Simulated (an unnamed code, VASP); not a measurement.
## Two plane-wave programs on Ta2HN

```
Ta N H
1.0
     3.07086    0.00000    0.00000
    -1.53543    2.65944    0.00000
     0.00000    0.00000   19.35702
Ta N H
2 1 1
Cartesian
  0.0000 1.7730 6.3570
  1.5354 0.8865 4.0000
  0.0000 0.0000 5.1785
  3.5827 -0.2955 7.6970
```

Alike in both runs: task single point; functional PBE; dispersion D3(BJ); k mesh 9 × 9 × 1; occupations gaussian, width 0.1 eV; collinear spin.

|  | VASP | unnamed code |
| --- | --- | --- |
| version | VASP 6.6.1 | unnamed code |
| potentials or method | VASP PAW PBE potentials, release 64 (Ta_pv, N, H) | scalar-relativistic, plane waves, PAW |
| plane-wave cutoff (eV) | 520 | 420 |
| valence electrons in the cell | 28 | 32 |

The unnamed code gave:

| Quantity | Value |
| --- | --- |
| gap on the k mesh at the Fermi level (eV) | none |
| rms of the force components (eV/Å) | 0.504 |
| net moment per atom (μB) | 0.00 |
| work function, face that differs most (eV) | 4.87 |

Problem. Estimate VASP's values.

Solution. gap on the k mesh at the Fermi level (eV): none; rms of the force components (eV/Å): 0.512; net moment per atom (μB): 0.00; work function, face that differs most (eV): 4.87.

Atom by atom the forces differ by 0.022 eV/Å (rms over components). A gap of «none» marks a metal or a gap that the smearing closes. VASP's potentials hold 28 valence electrons a cell and the unnamed code's 32, so a difference there can come from the potentials and not from the codes. The unnamed code's warnings: seeded moment not kept.

Neither program's run includes spin-orbit coupling.

Time and hardware:

- unnamed code: 27 s of wall time on 1 thread of an Arm Neoverse V2, started by `dft run input.yaml --threads 1 --pin off --max-ram 3072MiB --backend cpu --events-out ev --progress --plain --runs-dir out`.

Each time is that of a single run on a host shared with other jobs, which can slow it. A time includes anything else that the run computed. The unnamed code was a development build. These times show the scale of the cost.
